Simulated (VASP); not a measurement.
Set up this calculation in VASP 6.6.1, as the native input.

```
Task                   : single point
Functional             : LDA
Potentials or basis    : VASP PAW LDA potentials, release 64 (Zr_sv, N)
Cutoff                 : 600 eV
k mesh                 : 2 × 2 × 2
Occupations            : methfessel-paxton, width 0.1 eV
Spin                   : no spin polarisation
Dipole correction      : no
Further INCAR settings : LREAL = Auto; ALGO = Normal; EDIFF = 1e-06; NBANDS = 158
```

The structure of ZrN lies in POSCAR:

```
ZrN
1.0
   -4.5952483891      4.5952483891      4.5952483891
    4.5952483891     -4.5952483891      4.5952483891
    4.5952483891      4.5952483891     -4.5952483891
Zr N
16 16
Direct
    0.0000000000      0.0000000000      0.5000000000
    0.0000000000      0.2500000000      0.2500000000
    0.0000000000      0.5000000000      0.0000000000
    0.0000000000      0.7500000000      0.7500000000
    0.2500000000      0.0000000000      0.2500000000
    0.2500000000      0.2500000000      0.0000000000
    0.2500000000      0.5000000000      0.7500000000
    0.2500000000      0.7500000000      0.5000000000
    0.5000000000      0.0000000000      0.0000000000
    0.5000000000      0.2500000000      0.7500000000
    0.5000000000      0.5000000000      0.5000000000
    0.5000000000      0.7500000000      0.2500000000
    0.7500000000      0.0000000000      0.7500000000
    0.7500000000      0.2500000000      0.5000000000
    0.7500000000      0.5000000000      0.2500000000
    0.7500000000      0.7500000000      0.0000000000
    0.0000000000      0.0000000000      0.0000000000
    0.0000000000      0.2500000000      0.7500000000
    0.0000000000      0.5000000000      0.5000000000
    0.0000000000      0.7500000000      0.2500000000
    0.2500000000      0.0000000000      0.7500000000
    0.2500000000      0.2500000000      0.5000000000
    0.2500000000      0.5000000000      0.2500000000
    0.2500000000      0.7500000000      0.0000000000
    0.5000000000      0.0000000000      0.5000000000
    0.5000000000      0.2500000000      0.2500000000
    0.5000000000      0.5000000000      0.0000000000
    0.5000000000      0.7500000000      0.7500000000
    0.7500000000      0.0000000000      0.2500000000
    0.7500000000      0.2500000000      0.0000000000
    0.7500000000      0.5000000000      0.7500000000
    0.7500000000      0.7500000000      0.5000000000
```

One way to write it, as run:

INCAR

```
ALGO = Normal
EDIFF = 1E-6
ENCUT = 600
GGA_COMPAT = False
ISIF = 2
ISMEAR = 1
LASPH = True
LCHARG = False
LREAL = Auto
LWAVE = False
NBANDS = 158
NELM = 120
PREC = Accurate
SIGMA = 0.1
```

KPOINTS

```
k-points
0
Gamma
  2 2 2
```

Potentials or basis: VASP PAW LDA potentials, release 64 (Zr_sv, N).

Command:

```console
$ cat potpaw_LDA.64/Zr_sv/POTCAR potpaw_LDA.64/N/POTCAR > POTCAR
$ mpirun -np 1 vasp_std > vasp.out
```

It gave:

```yaml
Pressure: -10.8 GPa
Band_gap_on_the_k_mesh: zero (bands 136 and 137 overlap by 1.52 eV)
```

Caveat: the k points lie up to 0.48 Å⁻¹ apart, too coarse for converged energies and pressures of a metal.

Run time: 12 min on 1 thread of Oxide Virtual Turin-like Processor, with other jobs on the host, peak memory 0.46 GiB.
